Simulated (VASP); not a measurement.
# ZrS2 in VASP: single point with PBE+D3(BJ)

Aim: the single point of ZrS2 with PBE+D3(BJ).

Everything below comes from runs of VASP 6.6.1. Logs are shortened: lines on timing, memory, paths and dates and some standing lists are left out, and cuts for length are marked.

### Step 1. The cell of the first run

The cell holds a slab with vacuum, 3 atoms: a = 3.648 Å, b = 3.648 Å, c = 22.500 Å, α = 90.00°, β = 90.00°, γ = 120.00°.

### Step 2. Single point, PBE+D3(BJ)

File INCAR:

```
ALGO = Normal
DIPOL = 0.5 0.5 0.406
EDIFF = 1E-6
ENCUT = 400
GGA = PE
GGA_COMPAT = False
IDIPOL = 3
ISIF = 2
ISMEAR = 0
IVDW = 12
LASPH = True
LCHARG = False
LDIPOL = True
LREAL = False
LWAVE = False
NBANDS = 19
NELM = 120
NELMDL = -8
PREC = Accurate
SIGMA = 0.04
```

File KPOINTS:

```
k-points
0
Gamma
  12 12 1
```

File POSCAR:

```
ZrS2
1.0
    3.6484476559      0.0000000000      0.0000000000
   -1.8242238279      3.1596483544      0.0000000000
    0.0000000000      0.0000000000     22.5000000000
S Zr
2 1
Direct
    0.3333333333      0.6666666667      0.3408046889
    0.6666666667      0.3333333333      0.4708461046
    0.0000000000      0.0000000000      0.4054707337
```

Potentials or basis: VASP PAW PBE potentials, release 64 (S, Zr_sv).

Command:

```bash
$ cat potpaw_PBE.64/S/POTCAR potpaw_PBE.64/Zr_sv/POTCAR > POTCAR
$ mpirun -np 1 vasp_std > vasp.out
```

OUTCAR:

```text
EDIFF = 1E-6
   ENCUT = 400
   GGA = PE
   ISIF = 2
   ISMEAR = 0
   IVDW = 12
   LASPH = True
   LREAL = False
   NELM = 120
   NELMDL = -8
   PREC = Accurate
 IVDW          = 12

 ion  position               nearest neighbor table
   1  0.333  0.667  0.341-   3 2.56   3 2.56   3 2.56
   2  0.667  0.333  0.471-   3 2.57   3 2.57   3 2.57
   3  0.000  0.000  0.405-   1 2.56   1 2.56   1 2.56   2 2.57   2 2.57   2 2.57

  LATTYP: Found a hexagonal cell.
 ALAT       =     3.6484476559
 C/A-ratio  =     6.1670063879

  Lattice vectors:

 A1 = (   3.6484476559,   0.0000000000,   0.0000000000)
 A2 = (  -1.8242238279,   3.1596483544,   0.0000000000)
 A3 = (   0.0000000000,   0.0000000000,  22.5000000000)

Analysis of symmetry for initial positions (statically):
=====================================================================
 Subroutine PRICEL returns:
 Original cell was already a primitive cell.

 Routine SETGRP: Setting up the symmetry group for a
 hexagonal supercell.

 Subroutine GETGRP returns: Found  6 space group operations
 (whereof  6 operations were pure point group operations)
 out of a pool of 24 trial point group operations.

The static configuration has the point symmetry C_3v.

Analysis of symmetry for dynamics (positions and initial velocities):
=====================================================================
 Subroutine PRICEL returns:
 Original cell was already a primitive cell.

 Routine SETGRP: Setting up the symmetry group for a
 hexagonal supercell.

 Subroutine GETGRP returns: Found  6 space group operations
 (whereof  6 operations were pure point group operations)
 out of a pool of 24 trial point group operations.

The dynamic configuration has the point symmetry C_3v.

 Subroutine INISYM returns: Found  6 space group operations
 (whereof  6 operations are pure point group operations),
 and found     1 'primitive' translations

----------------------------------------------------------------------------------------

                                     Primitive cell

  volume of cell :     259.3758

  direct lattice vectors                    reciprocal lattice vectors
     3.648447656  0.000000000  0.000000000     0.274089173  0.158245458  0.000000000
    -1.824223828  3.159648354  0.000000000     0.000000000  0.316490915  0.000000000
     0.000000000  0.000000000 22.500000000     0.000000000  0.000000000  0.044444444

  length of vectors
     3.648447656  3.648447656 22.500000000     0.316490915  0.316490915  0.044444444

  position of ions in fractional coordinates (direct lattice)
     0.333333333  0.666666667  0.340804689
     0.666666667  0.333333333  0.470846105
     0.000000000  0.000000000  0.405470734

  ion indices of the primitive-cell ions
   primitive index   ion index
                 1           1
                 2           2
                 3           3

----------------------------------------------------------------------------------------

 KPOINTS: k-points

Automatic generation of k-mesh.
 Grid dimensions read from file:
 generate k-points for:   12   12    1

 Generating k-lattice:

  Cartesian coordinates                     Fractional coordinates (reciprocal lattice)
     0.022840764  0.013187121  0.000000000     0.083333333  0.000000000  0.000000000
     0.000000000  0.026374243  0.000000000     0.000000000  0.083333333  0.000000000
     0.000000000  0.000000000  0.044444444     0.000000000  0.000000000  1.000000000

  Length of vectors
     0.026374243  0.026374243  0.044444444

  Shift w.r.t. Gamma in fractional coordinates (k-lattice)
     0.000000000  0.000000000  0.000000000

 Subroutine IBZKPT returns following result:
 ===========================================

 Found     19 irreducible k-points:

 Following reciprocal coordinates:
            Coordinates               Weight
  0.000000  0.000000  0.000000      1.000000
  0.083333  0.000000  0.000000      6.000000
  0.166667  0.000000  0.000000      6.000000
  0.250000  0.000000  0.000000      6.000000
  0.333333  0.000000  0.000000      6.000000
  0.416667  0.000000  0.000000      6.000000
[... 11 lines left out ...]
  0.333333  0.250000  0.000000     12.000000
  0.333333  0.333333  0.000000      2.000000
   k-points           NKPTS =     19   k-points in BZ     NKDIM =     19   number of bands    NBANDS=     19
   number of dos      NEDOS =    301   number of ions     NIONS =      3
   total plane-waves  NPLWV =  86400
   dimension x,y,z NGX =    24 NGY =   24 NGZ =  150
   dimension x,y,z NGXF=    48 NGYF=   48 NGZF=  300
   ions per type =               2   1
   NGX,Y,Z   is equivalent  to a cutoff of  10.94, 10.94, 11.08 a.u.
   NGXF,Y,Z  is equivalent  to a cutoff of  21.87, 21.87, 22.17 a.u.
 SYSTEM =  unknown system
   PREC   = accura    normal or accurate (medium, high low for compatibility)
   ISTART =      0    job   : 0-new  1-cont  2-samecut
   ICHARG =      2    charge: 1-file 2-atom 10-const
   ISPIN  =      1    spin polarized calculation?
   LNONCOLLINEAR =      F non collinear calculations
   LSORBIT =      F    spin-orbit coupling
   LASPH  =      T    aspherical Exc in radial PAW
   ENCUT  =  400.0 eV  29.40 Ry    5.42 a.u.   5.95  5.95 36.69*2*pi/ulx,y,z
   NELM   =    120;   NELMIN=  2; NELMDL= -8     # of ELM steps
   EDIFF  = 0.1E-05   stopping-criterion for ELM
   LREAL  =      F    real-space projection
   EDIFFG = 0.1E-04   stopping-criterion for IOM
   NSW    =      0    number of steps for IOM
   IBRION =     -1    ionic relax: 0-MD 1-quasi-New 2-CG
   NFREE  =      0    steps in history (QN), initial steepest desc. (CG)
   ISIF   =      2    stress and relaxation
   ISYM   =      2    0-nonsym 1-usesym 2-fastsym
   POTIM  = 0.5000    time-step for ionic-motion
   TEBEG  =    0.0;   TEEND  =   0.0 temperature during run
   PSTRESS=    0.0 pullay stress
   NELECT =      24.0000    total number of electrons
   NUPDOWN=      -1.0000    fix difference up-down
   EMIN   =  10.00;   EMAX   =-10.00  energy-range for DOS
   EFERMI =   0.00;   METHOD = LEGACY
   ISMEAR =     0;   SIGMA  =   0.04  broadening in eV -4-tet -1-fermi 0-gaus
   EFERMI_NEDOS =   21; number of points for ismear=-14 and -15
   IALGO  =     38    algorithm
   IMIX   =      4    mixing-type and parameters
     AMIX     =   0.40;   BMIX     =  1.00
     AMIX_MAG =   1.60;   BMIX_MAG =  1.00
  volume/ion in A,a.u.               =      86.46       583.45
  Fermi-wavevector in a.u.,A,eV,Ry     =   0.740461  1.399268  7.459834  0.548282
  Thomas-Fermi vector in A             =   1.834869
   LORBIT       =      0    0 simple, 1 ext, 2 COOP (PROOUT), +10 PAW based schemes
   GGA     = PE    functional components
   LHFCALC =     F    Hartree Fock is set to
   AEXX    =    0.0000 exact exchange contribution
   IVDW    =    12    specifies the selected vdW correction
   LEPSILON=     F    determine dielectric tensor
   LRPA    =     F    only Hartree local field effects (RPA)
 non-spin polarized calculation
 Gauss-broadening in eV      SIGMA  =   0.04
  energy-cutoff  :      400.00
  volume of cell :      259.38
 maximum number of plane-waves:      4751
 NGX is ok and might be reduce to    24
   NGX = 11   NGY = 11   NGZ = 73

 dipolmoment           0.000000      0.000000     -0.000001 electrons x Angstroem

 number of electron      24.0000006 magnetization

 dipolmoment           0.000000      0.000000      0.003230 electrons x Angstroem

 Free energy of the ion-electron system (eV)
  ---------------------------------------------------
  ext. energy  EPLUGINS =         0.00000000
  ---------------------------------------------------
  free energy    TOTEN  =       -21.42640773 eV

  energy without entropy =      -21.42640773  energy(sigma->0) =      -21.42640773

 E-fermi :  -3.1933     XC(G=0):  -2.9513

 val. band max:       -3.5233763619   @ k =   0.0000   0.0000   0.0000
 cond. band min:      -2.4355795558   @ k =   0.5000   0.0000   0.0000
 fundamental gap:      1.0877968061
 Fermi energy:        -3.1933022943

 k-point     1 :       0.0000    0.0000    0.0000
  band No.  band energies     occupation
      1     -52.3914      2.00000
      2     -30.4566      2.00000
      3     -30.2980      2.00000
      4     -30.2980      2.00000
      5     -15.9563      2.00000
      6     -14.8173      2.00000
[... 11 lines left out ...]
     18       2.0067      0.00000
     19       2.4922      0.00000

 k-point     2 :       0.0833    0.0000    0.0000
  band No.  band energies     occupation
      1     -52.3900      2.00000
      2     -30.4526      2.00000
      3     -30.3168      2.00000
      4     -30.3020      2.00000
      5     -15.8846      2.00000
      6     -14.8268      2.00000
[... 11 lines left out ...]
     18       2.2121      0.00000
     19       2.6392      0.00000

 k-point     3 :       0.1667    0.0000    0.0000
  band No.  band energies     occupation
      1     -52.3863      2.00000
      2     -30.4416      2.00000
      3     -30.3677      2.00000
      4     -30.3130      2.00000
      5     -15.6853      2.00000
      6     -14.8512      2.00000
[... 11 lines left out ...]
     18       2.6903      0.00000
     19       3.0123      0.00000

 k-point     4 :       0.2500    0.0000    0.0000
  band No.  band energies     occupation
      1     -52.3812      2.00000
      2     -30.4391      2.00000
      3     -30.4237      2.00000
      4     -30.3280      2.00000
      5     -15.4114      2.00000
      6     -14.8715      2.00000
[... 11 lines left out ...]
     18       3.2352      0.00000
     19       3.5221      0.00000

 k-point     5 :       0.3333    0.0000    0.0000
  band No.  band energies     occupation
      1     -52.3762      2.00000
      2     -30.5048      2.00000
      3     -30.4102      2.00000
      4     -30.3429      2.00000
      5     -15.1842      2.00000
      6     -14.8221      2.00000
[... 11 lines left out ...]
     18       3.3914      0.00000
     19       4.1005      0.00000

 k-point     6 :       0.4167    0.0000    0.0000
  band No.  band energies     occupation
      1     -52.3725      2.00000
      2     -30.5534      2.00000
      3     -30.3991      2.00000
      4     -30.3537      2.00000
      5     -15.1205      2.00000
      6     -14.6631      2.00000
[... 11 lines left out ...]
     18       3.0240      0.00000
     19       3.7888      0.00000

 k-point     7 :       0.5000    0.0000    0.0000
  band No.  band energies     occupation
      1     -52.3711      2.00000
      2     -30.5711      2.00000
      3     -30.3949      2.00000
      4     -30.3577      2.00000
      5     -15.1167      2.00000
      6     -14.5798      2.00000
[... 11 lines left out ...]
     18       2.9143      0.00000
     19       3.6645      0.00000

 k-point     8 :       0.0833    0.0833    0.0000
  band No.  band energies     occupation
      1     -52.3875      2.00000
      2     -30.4450      2.00000
      3     -30.3507      2.00000
      4     -30.3105      2.00000
      5     -15.7487      2.00000
      6     -14.8441      2.00000
[... 146 lines left out ...]
 k-point    15 :       0.3333    0.1667    0.0000
  band No.  band energies     occupation
      1     -52.3711      2.00000
      2     -30.5355      2.00000
      3     -30.3986      2.00000
      4     -30.3912      2.00000
      5     -14.9935      2.00000
      6     -14.7175      2.00000
[... 11 lines left out ...]
     18       3.9757      0.00000
     19       4.4491      0.00000

 k-point    16 :       0.4167    0.1667    0.0000
  band No.  band energies     occupation
      1     -52.3699      2.00000
      2     -30.5471      2.00000
      3     -30.4018      2.00000
      4     -30.3918      2.00000
      5     -14.9953      2.00000
      6     -14.6412      2.00000
[... 11 lines left out ...]
     18       3.8560      0.00000
     19       4.3774      0.00000

 k-point    17 :       0.2500    0.2500    0.0000
  band No.  band energies     occupation
      1     -52.3711      2.00000
      2     -30.5182      2.00000
      3     -30.4137      2.00000
      4     -30.3939      2.00000
      5     -14.8972      2.00000
      6     -14.8185      2.00000
[... 11 lines left out ...]
     18       4.5392      0.00000
     19       4.6327      0.00000

 k-point    18 :       0.3333    0.2500    0.0000
  band No.  band energies     occupation
      1     -52.3692      2.00000
      2     -30.5202      2.00000
      3     -30.4404      2.00000
      4     -30.3899      2.00000
      5     -14.8830      2.00000
      6     -14.7192      2.00000
[... 11 lines left out ...]
     18       4.6669      0.00000
     19       4.9398      0.00000

 k-point    19 :       0.3333    0.3333    0.0000
  band No.  band energies     occupation
      1     -52.3686      2.00000
      2     -30.4866      2.00000
      3     -30.4851      2.00000
      4     -30.3881      2.00000
      5     -14.8092      2.00000
      6     -14.7535      2.00000
[... 11 lines left out ...]
     18       5.0673      0.00000
     19       5.5711      0.00000

------------------------ aborting loop because EDIFF is reached ----------------------------------------

 vacuum level on the upper side and lower side of the slab       (xc-potential included)        -0.107        -0.156

 Edisp (eV)   -0.73661

 E8    (eV) :    -0.3341

  FORCE on cell =-STRESS in cart. coord.  units (eV):
  Direction    XX          YY          ZZ          XY          YZ          ZX
  --------------------------------------------------------------------------------------
  -------------------------------------------------------------------------------------
  Total      -0.11904    -0.11904    -0.15956    -0.00000     0.00000    -0.00000
  in kB      -0.73531    -0.73531    -0.98563    -0.00000     0.00000    -0.00000
  external pressure =       -0.82 kB  Pullay stress =        0.00 kB

 VOLUME and BASIS-vectors are now :
 -----------------------------------------------------------------------------
  energy-cutoff  :      400.00
  volume of cell :      259.38
      direct lattice vectors                 reciprocal lattice vectors
     3.648447656  0.000000000  0.000000000     0.274089173  0.158245458  0.000000000
    -1.824223828  3.159648354  0.000000000     0.000000000  0.316490915  0.000000000
     0.000000000  0.000000000 22.500000000     0.000000000  0.000000000  0.044444444

 POSITION                                       TOTAL-FORCE (eV/Angst)
 -----------------------------------------------------------------------------------
     -0.00000      2.10643      7.66811        -0.000000      0.000000     -0.026213
      1.82422      1.05322     10.59404         0.000000     -0.000000     -0.102764
      0.00000      0.00000      9.12309        -0.000000      0.000000      0.128977
 -----------------------------------------------------------------------------------
    total drift:                                0.000000     -0.000000     -0.000502

  FREE ENERGIE OF THE ION-ELECTRON SYSTEM (eV)
  ---------------------------------------------------
  free  energy   TOTEN  =       -22.1630223454 eV

  energy  without entropy=      -22.1630223454  energy(sigma->0) =      -22.16302235

 vacuum level on the upper side and lower side of the slab         2.761         2.710
```

Wall time 76 s (1 thread of Intel Xeon 8481C, shared host); peak memory 0.31 GiB.

What came out:

- Free energy: -22.1630 eV
- Largest force: 0.129 eV/Å
- Band gap on the k mesh: 1.09 eV (least direct gap 1.68 eV)
- Dispersion energy per atom: -0.246 eV

Forces on the atoms (eV/Å):
```
S    0.000  0.000 -0.026
S    0.000  0.000 -0.103
Zr   0.000  0.000  0.129
```
